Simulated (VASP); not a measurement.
# OsC6 (Fm-3m) in VASP: single point with PBE

Aim: the single point of OsC6 with PBE.

All numbers are computed with VASP 6.6.1; they aren't measurements. Logs are shortened: lines on timing, memory, paths and dates and some standing lists are left out, and cuts for length are marked.

**1. The cell of the first run**

The structure is cubic, space group Fm-3m (No. 225). The conventional cell has a = 6.402 Å, b = 6.402 Å, c = 6.402 Å, α = 90.00°, β = 90.00°, γ = 90.00°. Os (site symmetry m-3m) has 6 C at 2.06 Å within 2.7 Å. C (site symmetry 4mm) has 4 C at 1.61 Å and 1 Os at 2.06 Å within 2.1 Å.

The cell was generated, and may not be a known phase.

**2. Single point, PBE**

File INCAR:

```
PREC     = Accurate       # precision mode
ENCUT    = 1300           # plane-wave cutoff, eV
EDIFF    = 1E-6           # SCF threshold, eV
ISMEAR   = 0              # smearing method
SIGMA    = 0.02           # smearing width, eV
LREAL    = False          # projectors in reciprocal space
LASPH    = True           # aspherical terms in the spheres
NELM     = 120            # most SCF steps
ALGO     = Normal         # electronic algorithm
ISIF     = 2              # what is computed and relaxed
LWAVE    = False          # write WAVECAR
LCHARG   = False          # write CHGCAR
GGA      = PE             # functional
NBANDS   = 29             # bands
GGA_COMPAT= False
```

File KPOINTS:

```
Automatic mesh
0
Gamma
  8 8 8
```

File POSCAR:

```
OsC6
1.0
    0.0000000000      3.2010644632      3.2010644632
    3.2010644632      0.0000000000      3.2010644632
    3.2010644632      3.2010644632      0.0000000000
Os C
1 6
Direct
    0.0000000000      0.0000000000      0.0000000000
    0.3222128909      0.6777871091      0.6777871091
    0.6777871091      0.3222128909      0.3222128909
    0.6777871091      0.3222128909      0.6777871091
    0.3222128909      0.6777871091      0.3222128909
    0.6777871091      0.6777871091      0.3222128909
    0.3222128909      0.3222128909      0.6777871091
```

Potentials or basis: VASP PAW PBE potentials, release 64 (Os_sv_GW, C_h).

The run is started by

```bash
> cat potpaw_PBE.64/Os_sv_GW/POTCAR potpaw_PBE.64/C_h/POTCAR > POTCAR
> mpirun -np 1 vasp_std > vasp.out
```

OUTCAR:

```text
PREC = Accurate
   ENCUT = 1300
   EDIFF = 1E-6
   ISMEAR = 0
   LREAL = False
   LASPH = True
   NELM = 120
   ISIF = 2
   GGA = PE

 ion  position               nearest neighbor table
   1  0.000  0.000  0.000-   2 2.06   3 2.06   4 2.06   5 2.06   6 2.06   7 2.06
   2  0.322  0.678  0.678-   1 2.06
   3  0.678  0.322  0.322-   1 2.06
   4  0.678  0.322  0.678-   1 2.06
   5  0.322  0.678  0.322-   1 2.06
   6  0.678  0.678  0.322-   1 2.06
   7  0.322  0.322  0.678-   1 2.06

  LATTYP: Found a face centered cubic cell.
 ALAT       =     6.4021289264

  Lattice vectors:

 A1 = (   0.0000000000,   3.2010644632,   3.2010644632)
 A2 = (   3.2010644632,   0.0000000000,   3.2010644632)
 A3 = (   3.2010644632,   3.2010644632,   0.0000000000)

Analysis of symmetry for initial positions (statically):
=====================================================================
 Subroutine PRICEL returns:
 Original cell was already a primitive cell.

 Routine SETGRP: Setting up the symmetry group for a
 face centered cubic supercell.

 Subroutine GETGRP returns: Found 48 space group operations
 (whereof 48 operations were pure point group operations)
 out of a pool of 48 trial point group operations.

The static configuration has the point symmetry O_h .

Analysis of symmetry for dynamics (positions and initial velocities):
=====================================================================
 Subroutine PRICEL returns:
 Original cell was already a primitive cell.

 Routine SETGRP: Setting up the symmetry group for a
 face centered cubic supercell.

 Subroutine GETGRP returns: Found 48 space group operations
 (whereof 48 operations were pure point group operations)
 out of a pool of 48 trial point group operations.

The dynamic configuration has the point symmetry O_h .

 Subroutine INISYM returns: Found 48 space group operations
 (whereof 48 operations are pure point group operations),
 and found     1 'primitive' translations

----------------------------------------------------------------------------------------

                                     Primitive cell

  volume of cell :      65.6014

  direct lattice vectors                    reciprocal lattice vectors
     0.000000000  3.201064463  3.201064463    -0.156198042  0.156198042  0.156198042
     3.201064463  0.000000000  3.201064463     0.156198042 -0.156198042  0.156198042
     3.201064463  3.201064463  0.000000000     0.156198042  0.156198042 -0.156198042

  length of vectors
     4.526988778  4.526988778  4.526988778     0.270542944  0.270542944  0.270542944

  position of ions in fractional coordinates (direct lattice)
     0.000000000  0.000000000  0.000000000
     0.322212891  0.677787109  0.677787109
     0.677787109  0.322212891  0.322212891
     0.677787109  0.322212891  0.677787109
     0.322212891  0.677787109  0.322212891
     0.677787109  0.677787109  0.322212891
     0.322212891  0.322212891  0.677787109

  ion indices of the primitive-cell ions
   primitive index   ion index
                 1           1
                 2           2
                 3           3
                 4           4
                 5           5
                 6           6
                 7           7

----------------------------------------------------------------------------------------

 KPOINTS: Automatic mesh

Automatic generation of k-mesh.
 Grid dimensions read from file:
 generate k-points for:    8    8    8

 Generating k-lattice:

  Cartesian coordinates                     Fractional coordinates (reciprocal lattice)
    -0.019524755  0.019524755  0.019524755     0.125000000  0.000000000  0.000000000
     0.019524755 -0.019524755  0.019524755     0.000000000  0.125000000  0.000000000
     0.019524755  0.019524755 -0.019524755     0.000000000  0.000000000  0.125000000

  Length of vectors
     0.033817868  0.033817868  0.033817868

  Shift w.r.t. Gamma in fractional coordinates (k-lattice)
     0.000000000  0.000000000  0.000000000

 Subroutine IBZKPT returns following result:
 ===========================================

 Found     29 irreducible k-points:

 Following reciprocal coordinates:
            Coordinates               Weight
  0.000000  0.000000  0.000000      1.000000
  0.125000  0.000000  0.000000      8.000000
  0.250000  0.000000  0.000000      8.000000
  0.375000  0.000000  0.000000      8.000000
  0.500000  0.000000  0.000000      4.000000
  0.125000  0.125000  0.000000      6.000000
[... 16 lines left out ...]
  0.500000  0.250000  0.125000     48.000000
 -0.375000  0.250000  0.125000     24.000000
 [... further k-points ...]
   k-points           NKPTS =     29   k-points in BZ     NKDIM =     29   number of bands    NBANDS=     29
   number of dos      NEDOS =    301   number of ions     NIONS =      7
   total plane-waves  NPLWV = 157464
   dimension x,y,z NGX =    54 NGY =   54 NGZ =   54
   dimension x,y,z NGXF=   108 NGYF=  108 NGZF=  108
   ions per type =               1   6
   NGX,Y,Z   is equivalent  to a cutoff of  19.83, 19.83, 19.83 a.u.
   NGXF,Y,Z  is equivalent  to a cutoff of  39.66, 39.66, 39.66 a.u.
 SYSTEM =  unknown system
   PREC   = accura    normal or accurate (medium, high low for compatibility)
   ISTART =      0    job   : 0-new  1-cont  2-samecut
   ICHARG =      2    charge: 1-file 2-atom 10-const
   ISPIN  =      1    spin polarized calculation?
   LNONCOLLINEAR =      F non collinear calculations
   LSORBIT =      F    spin-orbit coupling
   LASPH  =      T    aspherical Exc in radial PAW
   ENCUT  = 1300.0 eV  95.55 Ry    9.77 a.u.  13.31 13.31 13.31*2*pi/ulx,y,z
   NELM   =    120;   NELMIN=  2; NELMDL= -5     # of ELM steps
   EDIFF  = 0.1E-05   stopping-criterion for ELM
   LREAL  =      F    real-space projection
   EDIFFG = 0.1E-04   stopping-criterion for IOM
   NSW    =      0    number of steps for IOM
   IBRION =     -1    ionic relax: 0-MD 1-quasi-New 2-CG
   NFREE  =      0    steps in history (QN), initial steepest desc. (CG)
   ISIF   =      2    stress and relaxation
   ISYM   =      2    0-nonsym 1-usesym 2-fastsym
   POTIM  = 0.5000    time-step for ionic-motion
   TEBEG  =    0.0;   TEEND  =   0.0 temperature during run
   PSTRESS=    0.0 pullay stress
   NELECT =      40.0000    total number of electrons
   NUPDOWN=      -1.0000    fix difference up-down
   EMIN   =  10.00;   EMAX   =-10.00  energy-range for DOS
   EFERMI =   0.00;   METHOD = LEGACY
   ISMEAR =     0;   SIGMA  =   0.02  broadening in eV -4-tet -1-fermi 0-gaus
   EFERMI_NEDOS =   21; number of points for ismear=-14 and -15
   IALGO  =     38    algorithm
   IMIX   =      4    mixing-type and parameters
     AMIX     =   0.40;   BMIX     =  1.00
     AMIX_MAG =   1.60;   BMIX_MAG =  1.00
  volume/ion in A,a.u.               =       9.37        63.24
  Fermi-wavevector in a.u.,A,eV,Ry     =   1.388216  2.623348 26.220385  1.927144
  Thomas-Fermi vector in A             =   2.512363
   LORBIT       =      0    0 simple, 1 ext, 2 COOP (PROOUT), +10 PAW based schemes
   GGA     = PE    functional components
   LHFCALC =     F    Hartree Fock is set to
   AEXX    =    0.0000 exact exchange contribution
   IVDW    =     0    specifies the selected vdW correction
   LEPSILON=     F    determine dielectric tensor
   LRPA    =     F    only Hartree local field effects (RPA)
 non-spin polarized calculation
 Gauss-broadening in eV      SIGMA  =   0.02
  energy-cutoff  :     1300.00
  volume of cell :       65.60
 maximum number of plane-waves:      7046
 NGX is ok and might be reduce to    54

 number of electron      40.0000000 magnetization

 Free energy of the ion-electron system (eV)
  ---------------------------------------------------
  ext. energy  EPLUGINS =         0.00000000
  ---------------------------------------------------
  free energy    TOTEN  =       -58.45509150 eV

  energy without entropy =      -58.45509150  energy(sigma->0) =      -58.45509150

 E-fermi :   8.1026     XC(G=0): -11.5808

 val. band max:        7.8514485618   @ k =   0.5000   0.5000   0.0000
 cond. band min:       8.7794064423   @ k =   0.5000   0.5000   0.0000
 fundamental gap:      0.9279578805
 Fermi energy:         8.1025919946

 k-point     1 :       0.0000    0.0000    0.0000
  band No.  band energies     occupation
      1     -77.9585      2.00000
      2     -37.3807      2.00000
      3     -37.3807      2.00000
      4     -37.3807      2.00000
      5     -15.8443      2.00000
      6      -5.9732      2.00000
[... 21 lines left out ...]
     28      14.8096      0.00000
     29      14.8096      0.00000

 k-point     2 :       0.1250    0.0000    0.0000
  band No.  band energies     occupation
      1     -77.9585      2.00000
      2     -37.3811      2.00000
      3     -37.3807      2.00000
      4     -37.3807      2.00000
      5     -15.8255      2.00000
      6      -6.2088      2.00000
[... 21 lines left out ...]
     28      14.8510      0.00000
     29      14.8510      0.00000

 k-point     3 :       0.2500    0.0000    0.0000
  band No.  band energies     occupation
      1     -77.9585      2.00000
      2     -37.3820      2.00000
      3     -37.3809      2.00000
      4     -37.3809      2.00000
      5     -15.7793      2.00000
      6      -6.6654      2.00000
[... 21 lines left out ...]
     28      14.9782      0.00000
     29      14.9786      0.00000

 k-point     4 :       0.3750    0.0000    0.0000
  band No.  band energies     occupation
      1     -77.9585      2.00000
      2     -37.3830      2.00000
      3     -37.3810      2.00000
      4     -37.3810      2.00000
      5     -15.7320      2.00000
      6      -7.0337      2.00000
[... 21 lines left out ...]
     28      15.0799      0.00000
     29      16.1473      0.00000

 k-point     5 :       0.5000    0.0000    0.0000
  band No.  band energies     occupation
      1     -77.9585      2.00000
      2     -37.3834      2.00000
      3     -37.3811      2.00000
      4     -37.3811      2.00000
      5     -15.7120      2.00000
      6      -7.1701      2.00000
[... 21 lines left out ...]
     28      14.7099      0.00000
     29      16.1074      0.00000
[... 510 lines left out ...]
     28      15.1282      0.00000
     29      15.1282      0.00000

 k-point    22 :       0.3750    0.2500    0.1250
  band No.  band energies     occupation
      1     -77.9585      2.00000
      2     -37.3822      2.00000
      3     -37.3814      2.00000
      4     -37.3810      2.00000
      5     -15.7507      2.00000
      6      -6.7760      2.00000
[... 21 lines left out ...]
     28      15.4114      0.00000
     29      16.0701      0.00000

 k-point    23 :       0.5000    0.2500    0.1250
  band No.  band energies     occupation
      1     -77.9585      2.00000
      2     -37.3828      2.00000
      3     -37.3817      2.00000
      4     -37.3812      2.00000
      5     -15.7165      2.00000
      6      -6.9239      2.00000
[... 21 lines left out ...]
     28      15.4753      0.00000
     29      15.8244      0.00000

 k-point    24 :      -0.3750    0.2500    0.1250
  band No.  band energies     occupation
      1     -77.9585      2.00000
      2     -37.3830      2.00000
      3     -37.3818      2.00000
      4     -37.3813      2.00000
      5     -15.7022      2.00000
      6      -6.9766      2.00000
[... 21 lines left out ...]
     28      15.5114      0.00000
     29      15.7742      0.00000

 [... further k-points ...]

------------------------ aborting loop because EDIFF is reached ----------------------------------------

  FORCE on cell =-STRESS in cart. coord.  units (eV):
  Direction    XX          YY          ZZ          XY          YZ          ZX
  --------------------------------------------------------------------------------------
  -------------------------------------------------------------------------------------
  Total        0.0186028      0.0186028      0.0186028      0.0000000     -0.0000000      0.0000000
  in kB        0.4543341      0.4543341      0.4543341      0.0000000     -0.0000000      0.0000000
  external PRESSURE =       0.4543341 kB  Pullay stress =       0.0000000 kB

 VOLUME and BASIS-vectors are now :
 -----------------------------------------------------------------------------
  energy-cutoff  :     1300.00
  volume of cell :       65.60
      direct lattice vectors                 reciprocal lattice vectors
     0.000000000  3.201064463  3.201064463    -0.156198042  0.156198042  0.156198042
     3.201064463  0.000000000  3.201064463     0.156198042 -0.156198042  0.156198042
     3.201064463  3.201064463  0.000000000     0.156198042  0.156198042 -0.156198042

 POSITION                                       TOTAL-FORCE (eV/Angst)
 -----------------------------------------------------------------------------------
      0.00000      0.00000      0.00000         0.000000      0.000000     -0.000000
      4.33928      3.20106      3.20106         0.018427      0.000000      0.000000
      2.06285      3.20106      3.20106        -0.018427      0.000000      0.000000
      3.20106      4.33928      3.20106         0.000000      0.018427      0.000000
      3.20106      2.06285      3.20106         0.000000     -0.018427      0.000000
      3.20106      3.20106      4.33928         0.000000      0.000000      0.018427
      3.20106      3.20106      2.06285         0.000000      0.000000     -0.018427
 -----------------------------------------------------------------------------------
    total drift:                               -0.000000     -0.000000      0.000000

  FREE ENERGIE OF THE ION-ELECTRON SYSTEM (eV)
  ---------------------------------------------------
  free  energy   TOTEN  =       -58.4550915004 eV

  energy  without entropy=      -58.4550915004  energy(sigma->0) =      -58.45509150
```

Run time: 5.7 min. Hardware: 1 thread of AMD EPYC 7R43 (Zen 3), shared host; peak memory 0.47 GiB.

Results:

```yaml
Free_energy: -58.4551 eV
Pressure: 0.0 GPa
Largest_force: 0.018 eV/Å
Band_gap_on_the_k_mesh: 0.93 eV
```

Forces on the atoms (eV/Å):
```
Os   0.000  0.000  0.000
C    0.018  0.000  0.000
C   -0.018  0.000  0.000
C    0.000  0.018  0.000
C    0.000 -0.018  0.000
C    0.000  0.000  0.018
C    0.000  0.000 -0.018
```

Caveat: spin-orbit coupling is left out, which moves the levels of the heavy elements. A k mesh can miss the band edges.
